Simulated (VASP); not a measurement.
# Si2MoN4 in VASP: single point with PBE+D3(BJ)

Aim: the single point of Si2MoN4 with PBE+D3(BJ).

All numbers are computed with VASP 6.6.1; they aren't measurements. Logs are shortened: lines on timing, memory, paths and dates and some standing lists are left out, and cuts for length are marked.

**1. The cell of the first run**

The cell holds a slab with vacuum, 7 atoms: a = 3.010 Å, b = 3.010 Å, c = 29.600 Å, α = 90.00°, β = 90.00°, γ = 120.00°.

**2. Single point, PBE+D3(BJ)**

The input, INCAR:

```
SYSTEM = Si2MoN4
  PREC = Accurate
  ENCUT = 520
  EDIFF = 1E-6
  ISMEAR = 0
  SIGMA = 0.04
  LREAL = .False.
  LASPH = .True.
  NELM = 120
  ALGO = Normal
  ISIF = 2
  LWAVE = .False.
  LCHARG = .True.
  LDIPOL = .True.
  IDIPOL = 3
  DIPOL = 0.5 0.5 0.619
  GGA = PE
  IVDW = 12
  LELF = .True.
  LVHAR = .True.
  LVACPOTAV = .True.
  NBANDS = 30
  GGA_COMPAT = .False.
  NELMDL = -8
```

The input, KPOINTS:

```
regular mesh
0
Gamma
  12 12 1
  0 0 0
```

The input, POSCAR:

```
Si2MoN4
1.0
    3.0101708064      0.0000000000      0.0000000000
   -1.5050854032      2.6068843881      0.0000000000
    0.0000000000      0.0000000000     29.6000000000
N Si Mo
4 2 1
Direct
    0.6666666667      0.3333333333      0.5034266695
    0.3333333333      0.6666666667      0.5775937427
    0.3333333333      0.6666666667      0.6593825825
    0.6666666667      0.3333333333      0.7341552133
    0.3333333333      0.6666666667      0.5184063004
    0.3333333333      0.6666666667      0.7183978646
    0.0000000000      0.0000000000      0.6184620257
```

Potentials or basis: VASP PAW PBE potentials, release 64 (N, Si, Mo_sv).

Started as:

```
$ cat potpaw_PBE.64/N/POTCAR potpaw_PBE.64/Si/POTCAR potpaw_PBE.64/Mo_sv/POTCAR > POTCAR
$ mpirun -np 1 vasp_std > vasp.out
```

OUTCAR:

```text
SYSTEM = Si2MoN4
   PREC = Accurate
   ENCUT = 520
   EDIFF = 1E-6
   ISMEAR = 0
   LREAL = .False.
   LASPH = .True.
   NELM = 120
   ISIF = 2
   GGA = PE
   IVDW = 12
   NELMDL = -8
 IVDW          = 12

 ion  position               nearest neighbor table
   1  0.667  0.333  0.503-   5 1.79   5 1.79   5 1.79
   2  0.333  0.667  0.578-   5 1.75   7 2.12   7 2.12   7 2.12
   3  0.333  0.667  0.659-   6 1.75   7 2.12   7 2.12   7 2.12
   4  0.667  0.333  0.734-   6 1.80   6 1.80   6 1.80
   5  0.333  0.667  0.518-   2 1.75   1 1.79   1 1.79   1 1.79
   6  0.333  0.667  0.718-   3 1.75   4 1.80   4 1.80   4 1.80
   7  0.000  0.000  0.618-   2 2.12   2 2.12   2 2.12   3 2.12   3 2.12   3 2.12

  LATTYP: Found a hexagonal cell.
 ALAT       =     3.0101708064
 C/A-ratio  =     9.8333290380

  Lattice vectors:

 A1 = (   3.0101708064,   0.0000000000,   0.0000000000)
 A2 = (  -1.5050854032,   2.6068843881,   0.0000000000)
 A3 = (   0.0000000000,   0.0000000000,  29.6000000000)

Analysis of symmetry for initial positions (statically):
=====================================================================
 Subroutine PRICEL returns:
 Original cell was already a primitive cell.

 Routine SETGRP: Setting up the symmetry group for a
 hexagonal supercell.

 Subroutine GETGRP returns: Found  6 space group operations
 (whereof  6 operations were pure point group operations)
 out of a pool of 24 trial point group operations.

The static configuration has the point symmetry C_3v.

Analysis of symmetry for dynamics (positions and initial velocities):
=====================================================================
 Subroutine PRICEL returns:
 Original cell was already a primitive cell.

 Routine SETGRP: Setting up the symmetry group for a
 hexagonal supercell.

 Subroutine GETGRP returns: Found  6 space group operations
 (whereof  6 operations were pure point group operations)
 out of a pool of 24 trial point group operations.

The dynamic configuration has the point symmetry C_3v.

 Subroutine INISYM returns: Found  6 space group operations
 (whereof  6 operations are pure point group operations),
 and found     1 'primitive' translations

----------------------------------------------------------------------------------------

                                     Primitive cell

  volume of cell :     232.2762

  direct lattice vectors                    reciprocal lattice vectors
     3.010170806  0.000000000  0.000000000     0.332207062  0.191799837  0.000000000
    -1.505085403  2.606884388  0.000000000     0.000000000  0.383599673  0.000000000
     0.000000000  0.000000000 29.600000000     0.000000000  0.000000000  0.033783784

  length of vectors
     3.010170806  3.010170806 29.600000000     0.383599673  0.383599673  0.033783784

  position of ions in fractional coordinates (direct lattice)
     0.666666667  0.333333333  0.503426670
     0.333333333  0.666666667  0.577593743
     0.333333333  0.666666667  0.659382583
     0.666666667  0.333333333  0.734155213
     0.333333333  0.666666667  0.518406300
     0.333333333  0.666666667  0.718397865
     0.000000000  0.000000000  0.618462026

  ion indices of the primitive-cell ions
   primitive index   ion index
                 1           1
                 2           2
                 3           3
                 4           4
                 5           5
                 6           6
                 7           7

----------------------------------------------------------------------------------------

 KPOINTS: regular mesh

Automatic generation of k-mesh.
 Grid dimensions read from file:
 generate k-points for:   12   12    1

 Generating k-lattice:

  Cartesian coordinates                     Fractional coordinates (reciprocal lattice)
     0.027683922  0.015983320  0.000000000     0.083333333  0.000000000  0.000000000
     0.000000000  0.031966639  0.000000000     0.000000000  0.083333333  0.000000000
     0.000000000  0.000000000  0.033783784     0.000000000  0.000000000  1.000000000

  Length of vectors
     0.031966639  0.031966639  0.033783784

  Shift w.r.t. Gamma in fractional coordinates (k-lattice)
     0.000000000  0.000000000  0.000000000

 Subroutine IBZKPT returns following result:
 ===========================================

 Found     19 irreducible k-points:

 Following reciprocal coordinates:
            Coordinates               Weight
  0.000000  0.000000  0.000000      1.000000
  0.083333  0.000000  0.000000      6.000000
  0.166667  0.000000  0.000000      6.000000
  0.250000  0.000000  0.000000      6.000000
  0.333333  0.000000  0.000000      6.000000
  0.416667  0.000000  0.000000      6.000000
[... 11 lines left out ...]
  0.333333  0.250000  0.000000     12.000000
  0.333333  0.333333  0.000000      2.000000
   k-points           NKPTS =     19   k-points in BZ     NKDIM =     19   number of bands    NBANDS=     30
   number of dos      NEDOS =    301   number of ions     NIONS =      7
   total plane-waves  NPLWV = 129024
   dimension x,y,z NGX =    24 NGY =   24 NGZ =  224
   dimension x,y,z NGXF=    48 NGYF=   48 NGZF=  448
   ions per type =               4   2   1
   NGX,Y,Z   is equivalent  to a cutoff of  13.25, 13.25, 12.58 a.u.
   NGXF,Y,Z  is equivalent  to a cutoff of  26.51, 26.51, 25.16 a.u.
 SYSTEM =  Si2MoN4
   PREC   = accura    normal or accurate (medium, high low for compatibility)
   ISTART =      0    job   : 0-new  1-cont  2-samecut
   ICHARG =      2    charge: 1-file 2-atom 10-const
   ISPIN  =      1    spin polarized calculation?
   LNONCOLLINEAR =      F non collinear calculations
   LSORBIT =      F    spin-orbit coupling
   LASPH  =      T    aspherical Exc in radial PAW
   ENCUT  =  520.0 eV  38.22 Ry    6.18 a.u.   5.60  5.60 55.04*2*pi/ulx,y,z
   NELM   =    120;   NELMIN=  2; NELMDL= -8     # of ELM steps
   EDIFF  = 0.1E-05   stopping-criterion for ELM
   LREAL  =      F    real-space projection
   EDIFFG = 0.1E-04   stopping-criterion for IOM
   NSW    =      0    number of steps for IOM
   IBRION =     -1    ionic relax: 0-MD 1-quasi-New 2-CG
   NFREE  =      0    steps in history (QN), initial steepest desc. (CG)
   ISIF   =      2    stress and relaxation
   ISYM   =      2    0-nonsym 1-usesym 2-fastsym
   POTIM  = 0.5000    time-step for ionic-motion
   TEBEG  =    0.0;   TEEND  =   0.0 temperature during run
   PSTRESS=    0.0 pullay stress
   NELECT =      42.0000    total number of electrons
   NUPDOWN=      -1.0000    fix difference up-down
   EMIN   =  10.00;   EMAX   =-10.00  energy-range for DOS
   EFERMI =   0.00;   METHOD = LEGACY
   ISMEAR =     0;   SIGMA  =   0.04  broadening in eV -4-tet -1-fermi 0-gaus
   EFERMI_NEDOS =   21; number of points for ismear=-14 and -15
   IALGO  =     38    algorithm
   IMIX   =      4    mixing-type and parameters
     AMIX     =   0.40;   BMIX     =  1.00
     AMIX_MAG =   1.60;   BMIX_MAG =  1.00
  volume/ion in A,a.u.               =      33.18       223.93
  Fermi-wavevector in a.u.,A,eV,Ry     =   0.925741  1.749398 11.660156  0.856997
  Thomas-Fermi vector in A             =   2.051629
   LORBIT       =      0    0 simple, 1 ext, 2 COOP (PROOUT), +10 PAW based schemes
   GGA     = PE    functional components
   LHFCALC =     F    Hartree Fock is set to
   AEXX    =    0.0000 exact exchange contribution
   IVDW    =    12    specifies the selected vdW correction
   LEPSILON=     F    determine dielectric tensor
   LRPA    =     F    only Hartree local field effects (RPA)
 non-spin polarized calculation
 Gauss-broadening in eV      SIGMA  =   0.04
  energy-cutoff  :      520.00
  volume of cell :      232.28
 maximum number of plane-waves:      6339
 NGX is ok and might be reduce to    24
   NGX = 11   NGY = 11   NGZ =111

 dipolmoment           0.000000      0.000000     -0.000000 electrons x Angstroem

 number of electron      42.0000003 magnetization

 dipolmoment           0.000000      0.000000      0.009808 electrons x Angstroem

 Free energy of the ion-electron system (eV)
  ---------------------------------------------------
  ext. energy  EPLUGINS =         0.00000000
  ---------------------------------------------------
  free energy    TOTEN  =       -61.38198931 eV

  energy without entropy =      -61.38198931  energy(sigma->0) =      -61.38198931

 E-fermi :  -0.2956     XC(G=0):  -4.0831

 val. band max:       -0.6460831115   @ k =   0.0000   0.0000   0.0000
 cond. band min:       0.3395595049   @ k =   0.3333   0.3333   0.0000
 fundamental gap:      0.9856426164
 Fermi energy:        -0.2956317177

 k-point     1 :       0.0000    0.0000    0.0000
  band No.  band energies     occupation
      1     -62.3318      2.00000
      2     -36.3782      2.00000
      3     -36.1492      2.00000
      4     -36.1492      2.00000
      5     -19.1058      2.00000
      6     -18.9145      2.00000
[... 22 lines left out ...]
     29       4.1636      0.00000
     30       4.4348      0.00000

 k-point     2 :       0.0833    0.0000    0.0000
  band No.  band energies     occupation
      1     -62.3267      2.00000
      2     -36.3693      2.00000
      3     -36.1951      2.00000
      4     -36.1591      2.00000
      5     -19.0027      2.00000
      6     -18.8151      2.00000
[... 22 lines left out ...]
     29       4.3313      0.00000
     30       4.6457      0.00000

 k-point     3 :       0.1667    0.0000    0.0000
  band No.  band energies     occupation
      1     -62.3126      2.00000
      2     -36.3448      2.00000
      3     -36.3190      2.00000
      4     -36.1862      2.00000
      5     -18.7020      2.00000
      6     -18.5245      2.00000
[... 22 lines left out ...]
     29       4.7233      0.00000
     30       5.0649      0.00000

 k-point     4 :       0.2500    0.0000    0.0000
  band No.  band energies     occupation
      1     -62.2933      2.00000
      2     -36.4848      2.00000
      3     -36.3111      2.00000
      4     -36.2229      2.00000
      5     -18.2323      2.00000
      6     -18.0686      2.00000
[... 22 lines left out ...]
     29       5.0917      0.00000
     30       5.7280      0.00000

 k-point     5 :       0.3333    0.0000    0.0000
  band No.  band energies     occupation
      1     -62.2739      2.00000
      2     -36.6468      2.00000
      3     -36.2771      2.00000
      4     -36.2593      2.00000
      5     -17.6536      2.00000
      6     -17.5037      2.00000
[... 22 lines left out ...]
     29       5.6908      0.00000
     30       6.5539      0.00000
[... 361 lines left out ...]
     29       6.5571      0.00000
     30       6.8024      0.00000

 k-point    17 :       0.2500    0.2500    0.0000
  band No.  band energies     occupation
      1     -62.2545      2.00000
      2     -36.6869      2.00000
      3     -36.4214      2.00000
      4     -36.2431      2.00000
      5     -16.9199      2.00000
      6     -16.7765      2.00000
[... 22 lines left out ...]
     29       5.7499      0.00000
     30       7.0129      0.00000

 k-point    18 :       0.3333    0.2500    0.0000
  band No.  band energies     occupation
      1     -62.2473      2.00000
      2     -36.6961      2.00000
      3     -36.4854      2.00000
      4     -36.2306      2.00000
      5     -16.5341      2.00000
      6     -16.3809      2.00000
[... 22 lines left out ...]
     29       6.0389      0.00000
     30       7.2107      0.00000

 k-point    19 :       0.3333    0.3333    0.0000
  band No.  band energies     occupation
      1     -62.2447      2.00000
      2     -36.6538      2.00000
      3     -36.5555      2.00000
      4     -36.2261      2.00000
      5     -16.3706      2.00000
      6     -16.2027      2.00000
[... 22 lines left out ...]
     29       5.7425      0.00000
     30       8.0206      0.00000

------------------------ aborting loop because EDIFF is reached ----------------------------------------

 vacuum level on the upper side and lower side of the slab       (xc-potential included)        -0.029        -0.200

 Edisp (eV)   -1.72332

 E8    (eV) :    -0.6787

  FORCE on cell =-STRESS in cart. coord.  units (eV):
  Direction    XX          YY          ZZ          XY          YZ          ZX
  --------------------------------------------------------------------------------------
  -------------------------------------------------------------------------------------
  Total     -11.37126   -11.37126     0.12389     0.00000     0.00000     0.00000
  in kB     -78.43584   -78.43584     0.85457     0.00000     0.00000     0.00000
  external pressure =      -52.01 kB  Pullay stress =        0.00 kB

 VOLUME and BASIS-vectors are now :
 -----------------------------------------------------------------------------
  energy-cutoff  :      520.00
  volume of cell :      232.28
      direct lattice vectors                 reciprocal lattice vectors
     3.010170806  0.000000000  0.000000000     0.332207062  0.191799837  0.000000000
    -1.505085403  2.606884388  0.000000000     0.000000000  0.383599673  0.000000000
     0.000000000  0.000000000 29.600000000     0.000000000  0.000000000  0.033783784

 POSITION                                       TOTAL-FORCE (eV/Angst)
 -----------------------------------------------------------------------------------
      1.50509      0.86896     14.90143        -0.000000      0.000000     -0.314001
     -0.00000      1.73792     17.09677        -0.000000      0.000000     -0.180511
     -0.00000      1.73792     19.51772         0.000000     -0.000000      0.068423
      1.50509      0.86896     21.73099        -0.000000     -0.000000     -0.008796
     -0.00000      1.73792     15.34483         0.000000      0.000000      0.403345
     -0.00000      1.73792     21.26458        -0.000000      0.000000      0.015810
      0.00000      0.00000     18.30648        -0.000000      0.000000      0.015732
 -----------------------------------------------------------------------------------
    total drift:                                0.000000      0.000000     -0.000624

  FREE ENERGIE OF THE ION-ELECTRON SYSTEM (eV)
  ---------------------------------------------------
  free  energy   TOTEN  =       -63.1053119696 eV

  energy  without entropy=      -63.1053119696  energy(sigma->0) =      -63.10531197

 vacuum level on the upper side and lower side of the slab         4.468         4.242
```

Wall time 2.5 min (1 thread of Intel Xeon 6975P-C (Granite Rapids), shared host); peak memory 0.41 GiB.

What came out:

```yaml
Free_energy: -63.1053 eV
Largest_force: 0.403 eV/Å
Band_gap_on_the_k_mesh: 0.99 eV (least direct gap 1.60 eV)
Dispersion_energy_per_atom: -0.246 eV
Ionisation_potential_of_the_upper_face: 5.11 eV
```

Forces in eV/Å, atoms in the order of the input:
```
N    0.000  0.000 -0.314
N    0.000  0.000 -0.181
N    0.000  0.000  0.068
N    0.000  0.000 -0.009
Si   0.000  0.000  0.403
Si   0.000  0.000  0.016
Mo   0.000  0.000  0.016
```
